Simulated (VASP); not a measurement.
# BaF2 (Fm-3m) in VASP: notebook

The runs below take BaF2 through single point, with PBE.

All numbers are computed with VASP 6.6.1; they aren't measurements. Logs are shortened: lines on timing, memory, paths and dates and some standing lists are left out, and cuts for length are marked.

### 1 The cell of the first run

The structure is cubic, space group Fm-3m (No. 225). Conventional cell: a = 6.200 Å, b = 6.200 Å, c = 6.200 Å, α = 90.00°, β = 90.00°, γ = 90.00°. Ba (site symmetry m-3m) has 8 F at 2.68 Å within 3.5 Å. Within 3.5 Å of F (site symmetry -43m) lie 4 Ba at 2.68 Å and 6 F at 3.10 Å.

### 2 Single point, PBE

INCAR reads:

```
SYSTEM = BaF2
PREC = Accurate
ENCUT = 600
EDIFF = 1E-6
ISMEAR = 0
SIGMA = 0.020999999999999998
LREAL = .False.
LASPH = .True.
NELM = 120
ALGO = Normal
ISIF = 2
LWAVE = .False.
LCHARG = .False.
GGA = PE
NBANDS = 19
GGA_COMPAT = .False.
```

KPOINTS reads:

```
regular mesh
0
Gamma
  8 8 8
  0 0 0
```

POSCAR reads:

```
BaF2
1.0
    0.0000000000      3.1000500000      3.1000500000
    3.1000500000      0.0000000000      3.1000500000
    3.1000500000      3.1000500000      0.0000000000
Ba F
1 2
Direct
    0.0000000000      0.0000000000      0.0000000000
    0.7500000000      0.7500000000      0.7500000000
    0.2500000000      0.2500000000      0.2500000000
```

Potentials or basis: VASP PAW PBE potentials, release 64 (Ba_sv, F).

Run with:

```bash
> cat potpaw_PBE.64/Ba_sv/POTCAR potpaw_PBE.64/F/POTCAR > POTCAR
> mpirun -np 1 vasp_std > vasp.out
```

OUTCAR:

```text
SYSTEM = BaF2
   PREC = Accurate
   ENCUT = 600
   EDIFF = 1E-6
   ISMEAR = 0
   LREAL = .False.
   LASPH = .True.
   NELM = 120
   ISIF = 2
   GGA = PE

 ion  position               nearest neighbor table
   1  0.000  0.000  0.000-   2 2.68   2 2.68   2 2.68   3 2.68   3 2.68   3 2.68   2 2.68   3 2.68

   2  0.750  0.750  0.750-   1 2.68   1 2.68   1 2.68   1 2.68
   3  0.250  0.250  0.250-   1 2.68   1 2.68   1 2.68   1 2.68

  LATTYP: Found a face centered cubic cell.
 ALAT       =     6.2001000000

  Lattice vectors:

 A1 = (   0.0000000000,   3.1000500000,   3.1000500000)
 A2 = (   3.1000500000,   0.0000000000,   3.1000500000)
 A3 = (   3.1000500000,   3.1000500000,   0.0000000000)

Analysis of symmetry for initial positions (statically):
=====================================================================
 Subroutine PRICEL returns:
 Original cell was already a primitive cell.

 Routine SETGRP: Setting up the symmetry group for a
 face centered cubic supercell.

 Subroutine GETGRP returns: Found 48 space group operations
 (whereof 48 operations were pure point group operations)
 out of a pool of 48 trial point group operations.

The static configuration has the point symmetry O_h .

Analysis of symmetry for dynamics (positions and initial velocities):
=====================================================================
 Subroutine PRICEL returns:
 Original cell was already a primitive cell.

 Routine SETGRP: Setting up the symmetry group for a
 face centered cubic supercell.

 Subroutine GETGRP returns: Found 48 space group operations
 (whereof 48 operations were pure point group operations)
 out of a pool of 48 trial point group operations.

The dynamic configuration has the point symmetry O_h .

 Subroutine INISYM returns: Found 48 space group operations
 (whereof 48 operations are pure point group operations),
 and found     1 'primitive' translations

----------------------------------------------------------------------------------------

                                     Primitive cell

  volume of cell :      59.5849

  direct lattice vectors                    reciprocal lattice vectors
     0.000000000  3.100050000  3.100050000    -0.161287721  0.161287721  0.161287721
     3.100050000  0.000000000  3.100050000     0.161287721 -0.161287721  0.161287721
     3.100050000  3.100050000  0.000000000     0.161287721  0.161287721 -0.161287721

  length of vectors
     4.384132754  4.384132754  4.384132754     0.279358528  0.279358528  0.279358528

  position of ions in fractional coordinates (direct lattice)
     0.000000000  0.000000000  0.000000000
     0.750000000  0.750000000  0.750000000
     0.250000000  0.250000000  0.250000000

  ion indices of the primitive-cell ions
   primitive index   ion index
                 1           1
                 2           2
                 3           3

----------------------------------------------------------------------------------------

 KPOINTS: regular mesh

Automatic generation of k-mesh.
 Grid dimensions read from file:
 generate k-points for:    8    8    8

 Generating k-lattice:

  Cartesian coordinates                     Fractional coordinates (reciprocal lattice)
    -0.020160965  0.020160965  0.020160965     0.125000000  0.000000000  0.000000000
     0.020160965 -0.020160965  0.020160965     0.000000000  0.125000000  0.000000000
     0.020160965  0.020160965 -0.020160965     0.000000000  0.000000000  0.125000000

  Length of vectors
     0.034919816  0.034919816  0.034919816

  Shift w.r.t. Gamma in fractional coordinates (k-lattice)
     0.000000000  0.000000000  0.000000000

 Subroutine IBZKPT returns following result:
 ===========================================

 Found     29 irreducible k-points:

 Following reciprocal coordinates:
            Coordinates               Weight
  0.000000  0.000000  0.000000      1.000000
  0.125000  0.000000  0.000000      8.000000
  0.250000  0.000000  0.000000      8.000000
  0.375000  0.000000  0.000000      8.000000
  0.500000  0.000000  0.000000      4.000000
  0.125000  0.125000  0.000000      6.000000
[... 16 lines left out ...]
  0.500000  0.250000  0.125000     48.000000
 -0.375000  0.250000  0.125000     24.000000
 [... further k-points ...]
   k-points           NKPTS =     29   k-points in BZ     NKDIM =     29   number of bands    NBANDS=     19
   number of dos      NEDOS =    301   number of ions     NIONS =      3
   total plane-waves  NPLWV =  46656
   dimension x,y,z NGX =    36 NGY =   36 NGZ =   36
   dimension x,y,z NGXF=    72 NGYF=   72 NGZF=   72
   ions per type =               1   2
   NGX,Y,Z   is equivalent  to a cutoff of  13.65, 13.65, 13.65 a.u.
   NGXF,Y,Z  is equivalent  to a cutoff of  27.30, 27.30, 27.30 a.u.
 SYSTEM =  BaF2
   PREC   = accura    normal or accurate (medium, high low for compatibility)
   ISTART =      0    job   : 0-new  1-cont  2-samecut
   ICHARG =      2    charge: 1-file 2-atom 10-const
   ISPIN  =      1    spin polarized calculation?
   LNONCOLLINEAR =      F non collinear calculations
   LSORBIT =      F    spin-orbit coupling
   LASPH  =      T    aspherical Exc in radial PAW
   ENCUT  =  600.0 eV  44.10 Ry    6.64 a.u.   8.76  8.76  8.76*2*pi/ulx,y,z
   NELM   =    120;   NELMIN=  2; NELMDL= -5     # of ELM steps
   EDIFF  = 0.1E-05   stopping-criterion for ELM
   LREAL  =      F    real-space projection
   EDIFFG = 0.1E-04   stopping-criterion for IOM
   NSW    =      0    number of steps for IOM
   IBRION =     -1    ionic relax: 0-MD 1-quasi-New 2-CG
   NFREE  =      0    steps in history (QN), initial steepest desc. (CG)
   ISIF   =      2    stress and relaxation
   ISYM   =      2    0-nonsym 1-usesym 2-fastsym
   POTIM  = 0.5000    time-step for ionic-motion
   TEBEG  =    0.0;   TEEND  =   0.0 temperature during run
   PSTRESS=    0.0 pullay stress
   NELECT =      24.0000    total number of electrons
   NUPDOWN=      -1.0000    fix difference up-down
   EMIN   =  10.00;   EMAX   =-10.00  energy-range for DOS
   EFERMI =   0.00;   METHOD = LEGACY
   ISMEAR =     0;   SIGMA  =   0.02  broadening in eV -4-tet -1-fermi 0-gaus
   EFERMI_NEDOS =   21; number of points for ismear=-14 and -15
   IALGO  =     38    algorithm
   IMIX   =      4    mixing-type and parameters
     AMIX     =   0.40;   BMIX     =  1.00
     AMIX_MAG =   1.60;   BMIX_MAG =  1.00
  volume/ion in A,a.u.               =      19.86       134.03
  Fermi-wavevector in a.u.,A,eV,Ry     =   1.209019  2.284715 19.888011  1.461728
  Thomas-Fermi vector in A             =   2.344609
   LORBIT       =      0    0 simple, 1 ext, 2 COOP (PROOUT), +10 PAW based schemes
   GGA     = PE    functional components
   LHFCALC =     F    Hartree Fock is set to
   AEXX    =    0.0000 exact exchange contribution
   IVDW    =     0    specifies the selected vdW correction
   LEPSILON=     F    determine dielectric tensor
   LRPA    =     F    only Hartree local field effects (RPA)
 non-spin polarized calculation
 Gauss-broadening in eV      SIGMA  =   0.02
  energy-cutoff  :      600.00
  volume of cell :       59.58
 maximum number of plane-waves:      2012
   NGX = 17   NGY = 17   NGZ = 17

 number of electron      24.0000002 magnetization

 Free energy of the ion-electron system (eV)
  ---------------------------------------------------
  ext. energy  EPLUGINS =         0.00000000
  ---------------------------------------------------
  free energy    TOTEN  =       -17.11273427 eV

  energy without entropy =      -17.11273427  energy(sigma->0) =      -17.11273427

 E-fermi :  -1.8871     XC(G=0):  -8.7007

 val. band max:       -2.0724690513   @ k =  -0.2500   0.2500   0.0000
 cond. band min:       4.6915782691   @ k =   0.0000   0.0000   0.0000
 fundamental gap:      6.7640473204
 Fermi energy:        -1.8871219506

 k-point     1 :       0.0000    0.0000    0.0000
  band No.  band energies     occupation
      1     -25.1717      2.00000
      2     -21.0054      2.00000
      3     -20.9570      2.00000
      4     -10.0092      2.00000
      5     -10.0092      2.00000
      6     -10.0092      2.00000
[... 11 lines left out ...]
     18       9.3134      0.00000
     19      13.3726      0.00000

 k-point     2 :       0.1250    0.0000    0.0000
  band No.  band energies     occupation
      1     -25.1424      2.00000
      2     -21.0209      2.00000
      3     -20.9933      2.00000
      4     -10.0374      2.00000
      5     -10.0334      2.00000
      6     -10.0334      2.00000
[... 11 lines left out ...]
     18       9.3269      0.00000
     19      12.7037      0.00000

 k-point     3 :       0.2500    0.0000    0.0000
  band No.  band energies     occupation
      1     -25.0691      2.00000
      2     -21.1008      2.00000
      3     -21.0414      2.00000
      4     -10.0984      2.00000
      5     -10.0903      2.00000
      6     -10.0903      2.00000
[... 11 lines left out ...]
     18       9.3770      0.00000
     19      11.6901      0.00000

 k-point     4 :       0.3750    0.0000    0.0000
  band No.  band energies     occupation
      1     -24.9919      2.00000
      2     -21.2035      2.00000
      3     -21.0711      2.00000
      4     -10.1509      2.00000
      5     -10.1452      2.00000
      6     -10.1452      2.00000
[... 11 lines left out ...]
     18       9.4578      0.00000
     19      11.4789      0.00000

 k-point     5 :       0.5000    0.0000    0.0000
  band No.  band energies     occupation
      1     -24.9586      2.00000
      2     -21.2480      2.00000
      3     -21.0829      2.00000
      4     -10.1705      2.00000
      5     -10.1673      2.00000
      6     -10.1673      2.00000
[... 11 lines left out ...]
     18       9.5038      0.00000
     19      11.8248      0.00000

 k-point     6 :       0.1250    0.1250    0.0000
  band No.  band energies     occupation
      1     -25.1325      2.00000
      2     -21.0239      2.00000
      3     -21.0075      2.00000
      4     -10.0706      2.00000
      5     -10.0706      2.00000
      6      -9.9883      2.00000
[... 11 lines left out ...]
     18       9.3718      0.00000
     19      13.3505      0.00000

 k-point     7 :       0.2500    0.1250    0.0000
  band No.  band energies     occupation
      1     -25.0737      2.00000
      2     -21.0830      2.00000
      3     -21.0511      2.00000
      4     -10.1368      2.00000
      5     -10.1359      2.00000
      6      -9.9979      2.00000
[... 11 lines left out ...]
     18       9.4465      0.00000
     19      12.3299      0.00000

 k-point     8 :       0.3750    0.1250    0.0000
  band No.  band energies     occupation
      1     -24.9970      2.00000
      2     -21.1797      2.00000
      3     -21.0861      2.00000
      4     -10.1913      2.00000
      5     -10.1900      2.00000
      6     -10.0541      2.00000
[... 256 lines left out ...]
 k-point    20 :      -0.3750    0.3750    0.0000
  band No.  band energies     occupation
      1     -24.8901      2.00000
      2     -21.2692      2.00000
      3     -21.1750      2.00000
      4     -10.3331      2.00000
      5     -10.3262      2.00000
      6      -9.9872      2.00000
[... 11 lines left out ...]
     18      11.7378      0.00000
     19      12.6379      0.00000

 k-point    21 :       0.5000    0.5000    0.0000
  band No.  band energies     occupation
      1     -24.8836      2.00000
      2     -21.3228      2.00000
      3     -21.1294      2.00000
      4     -10.3995      2.00000
      5     -10.3995      2.00000
      6      -9.8487      2.00000
[... 11 lines left out ...]
     18      10.8308      0.00000
     19      12.8323      0.00000

 k-point    22 :       0.3750    0.2500    0.1250
  band No.  band energies     occupation
      1     -25.0126      2.00000
      2     -21.1469      2.00000
      3     -21.0920      2.00000
      4     -10.2044      2.00000
      5     -10.1951      2.00000
      6     -10.0060      2.00000
[... 11 lines left out ...]
     18       9.7235      0.00000
     19      12.3108      0.00000

 k-point    23 :       0.5000    0.2500    0.1250
  band No.  band energies     occupation
      1     -24.9489      2.00000
      2     -21.2104      2.00000
      3     -21.1367      2.00000
      4     -10.2693      2.00000
      5     -10.1976      2.00000
      6     -10.0682      2.00000
[... 11 lines left out ...]
     18      10.2064      0.00000
     19      11.9796      0.00000

 k-point    24 :      -0.3750    0.2500    0.1250
  band No.  band energies     occupation
      1     -24.9216      2.00000
      2     -21.2379      2.00000
      3     -21.1549      2.00000
      4     -10.2953      2.00000
      5     -10.1464      2.00000
      6     -10.1457      2.00000
[... 11 lines left out ...]
     18      10.5128      0.00000
     19      11.8434      0.00000

 [... further k-points ...]

------------------------ aborting loop because EDIFF is reached ----------------------------------------

  FORCE on cell =-STRESS in cart. coord.  units (eV):
  Direction    XX          YY          ZZ          XY          YZ          ZX
  --------------------------------------------------------------------------------------
  -------------------------------------------------------------------------------------
  Total        0.8469416      0.8469416      0.8469416      0.0000000     -0.0000000      0.0000000
  in kB       22.7734031     22.7734031     22.7734031      0.0000000     -0.0000000      0.0000000
  external PRESSURE =      22.7734031 kB  Pullay stress =       0.0000000 kB

 VOLUME and BASIS-vectors are now :
 -----------------------------------------------------------------------------
  energy-cutoff  :      600.00
  volume of cell :       59.58
      direct lattice vectors                 reciprocal lattice vectors
     0.000000000  3.100050000  3.100050000    -0.161287721  0.161287721  0.161287721
     3.100050000  0.000000000  3.100050000     0.161287721 -0.161287721  0.161287721
     3.100050000  3.100050000  0.000000000     0.161287721  0.161287721 -0.161287721

 POSITION                                       TOTAL-FORCE (eV/Angst)
 -----------------------------------------------------------------------------------
      0.00000      0.00000      0.00000        -0.000000     -0.000000      0.000000
      4.65008      4.65008      4.65008         0.000000      0.000000      0.000000
      1.55002      1.55002      1.55002        -0.000000     -0.000000     -0.000000
 -----------------------------------------------------------------------------------
    total drift:                                0.000000      0.000000      0.000000

  FREE ENERGIE OF THE ION-ELECTRON SYSTEM (eV)
  ---------------------------------------------------
  free  energy   TOTEN  =       -17.1127342690 eV

  energy  without entropy=      -17.1127342690  energy(sigma->0) =      -17.11273427
```

Run time: 59 s. Hardware: 1 thread of Intel Xeon 8259CL, shared host; peak memory 0.22 GiB.

Results:

```yaml
Free_energy: -17.1127 eV
Pressure: 2.3 GPa
Band_gap_on_the_k_mesh: 6.76 eV (least direct gap 6.84 eV)
```

Caveat: spin-orbit coupling is left out, which moves the levels of the heavy elements.

(Continued in part 2 of 2.)
